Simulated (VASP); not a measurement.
**PaSb: single point with PBE+U**

Crystal: PaSb.

```
Pa Sb
1.0
     3.81883    0.00000    0.00000
     0.00000    3.81883    0.00000
     0.00000    0.00000    7.63767
Pa Sb
2 2
Direct
  0.00000 0.00000 0.00000
  0.00000 0.00000 0.50000
  0.50000 0.50000 0.25000
  0.50000 0.50000 0.75000
```

```
Program             : VASP 6.6.1
Task                : single point
Functional          : PBE
Potentials or basis : VASP PAW PBE potentials, release 64 (Pa, Sb)
Cutoff              : 520 eV
k mesh              : 4 × 4 × 2
Occupations         : gaussian, width 0.05 eV
Spin                : collinear spin
Starting moments    : [2.0, -2.0, 0.0, 0.0] μB
Hubbard terms       : Pa f U = 3.0 eV
```

The pressure is -4.8 GPa, the band gap on the k mesh is zero (filled and empty bands overlap) and the net moment is 0.00 μB per cell. The site moments are Pa +0.88, -0.88; Sb +0.00 μB and the valence electrons inside the program's atomic spheres are Pa 10.38; Sb 2.50.

Stress tensor (GPa, compression positive):
```
-4.72  0.00  0.00
 0.00 -4.72  0.00
 0.00  0.00 -5.10
```

Levels at points of the mesh, in eV from the Fermi level:
Spin up:
```tsv
k point	band 14	band 15	band 16	band 17	band 18	band 19	band 20	band 21	band 22	band 23
(0.00, 0.00, 0.00)	-1.37	-1.37	-0.74	-0.59	-0.50	-0.50	0.45	0.63	0.67	0.96
(0.50, 0.00, 0.00)	-1.56	-1.38	-1.37	-0.80	-0.43	0.21	0.27	0.48	0.75	0.98
(0.50, 0.50, 0.00)	-2.61	-2.61	-1.51	-0.42	0.30	0.30	0.43	1.26	1.26	1.37
(0.00, 0.00, 0.50)	-1.02	-0.95	-0.95	-0.84	-0.84	-0.34	0.23	0.63	0.73	0.83
(0.50, 0.00, 0.50)	-2.22	-0.95	-0.94	-0.57	-0.19	0.11	0.21	0.71	0.77	1.02
(0.50, 0.50, 0.50)	-3.73	-2.63	-2.60	-0.15	0.14	0.31	0.31	1.23	1.28	1.40
```
Spin down:
```
           k point  band 15  band 16  band 17  band 18  band 19  band 20  band 21  band 22
(0.00, 0.00, 0.00)    -1.37    -0.74    -0.59    -0.50    -0.50     0.45     0.63     0.67
(0.50, 0.00, 0.00)    -1.38    -1.37    -0.80    -0.43     0.21     0.27     0.48     0.75
(0.50, 0.50, 0.00)    -2.61    -1.51    -0.42     0.30     0.30     0.43     1.26     1.26
(0.00, 0.00, 0.50)    -0.95    -0.95    -0.84    -0.84    -0.34     0.23     0.63     0.73
(0.50, 0.00, 0.50)    -0.95    -0.94    -0.57    -0.19     0.11     0.21     0.71     0.77
(0.50, 0.50, 0.50)    -2.63    -2.60    -0.15     0.14     0.31     0.31     1.23     1.28
```

Eigenvalues of the final occupation matrices:
| site | spin | trace | eigenvalues |
| --- | --- | --- | --- |
| site 1 f | 1 | 0.87 | 0.02 0.02 0.02 0.17 0.20 0.20 0.26 |
| site 1 f | 2 | 0.17 | 0.01 0.01 0.01 0.01 0.02 0.02 0.08 |
| site 2 f | 1 | 0.17 | 0.01 0.01 0.01 0.01 0.02 0.02 0.08 |
| site 2 f | 2 | 0.87 | 0.02 0.02 0.02 0.17 0.20 0.20 0.26 |

Run time: 7.7 min on 1 thread of Intel(R) Xeon(R) Platinum 8259CL CPU @ 2.50GHz (Skylake/Cascade Lake), with other jobs on the host, peak memory 0.29 GiB.

Caveat: the k points lie up to 0.41 Å⁻¹ apart, too coarse for converged energies and pressures of a metal; spin-orbit coupling is left out, which moves the levels of the heavy elements; the U is typed as a test and isn't derived for this compound.
